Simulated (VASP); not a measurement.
Wanted: the native input for a VASP 6.6.1 run.

| Property | Result |
| --- | --- |
| Task | single point |
| Functional | PBE |
| Potentials or basis | VASP PAW PBE potentials, release 64 (In_d, Sb, O) |
| Cutoff | 520 eV |
| k mesh | 6 × 6 × 4 |
| Occupations | gaussian, width 0.1 eV |
| Spin | no spin polarisation |
| Dipole correction | no |
| Further INCAR settings | ALGO = Normal; EDIFF = 1e-07; NBANDS = 19 |

The structure of InSbO lies in POSCAR:

```
InSbO
1.0
    4.3353920400      0.0000000000      0.0000000000
   -2.1676960200      3.7545596400      0.0000000000
    0.0000000000      0.0000000000      4.3691201800
In Sb O
1 1 1
Direct
    0.0000000000      0.0000000000      0.0000000000
    0.3333333300      0.6666666700      0.5000000000
    0.6666666700      0.3333333300      0.5000000000
```

The cell was generated, and may not be a known phase.

The input as run:

INCAR

```
SYSTEM = InSbO
PREC = Accurate
ENCUT = 520
EDIFF = 1E-7
ISMEAR = 0
SIGMA = 0.1
LREAL = .False.
LASPH = .True.
NELM = 100
ALGO = Normal
ISIF = 2
LWAVE = .False.
LCHARG = .True.
GGA = PE
LELF = .True.
LVHAR = .True.
NBANDS = 19
```

KPOINTS

```
regular mesh
0
Gamma
  6 6 4
  0 0 0
```

Potentials or basis: VASP PAW PBE potentials, release 64 (In_d, Sb, O).

Run with:

```console
$ cat potpaw_PBE.64/In_d/POTCAR potpaw_PBE.64/Sb/POTCAR potpaw_PBE.64/O/POTCAR > POTCAR
$ mpirun -np 1 vasp_std > vasp.out
```

It gave:

```
Pressure               : -6.0 GPa
Band gap on the k mesh : zero (bands 12 and 13 overlap by 1.94 eV)
```

Caveat: the stress differs along the axes, from -8 to -2 GPa; spin-orbit coupling is left out, which moves the levels of the heavy elements.

Run time: 12 s on 1 thread of Intel(R) Xeon(R) 6975P-C (Granite Rapids), on a shared host, peak memory 0.19 GiB.
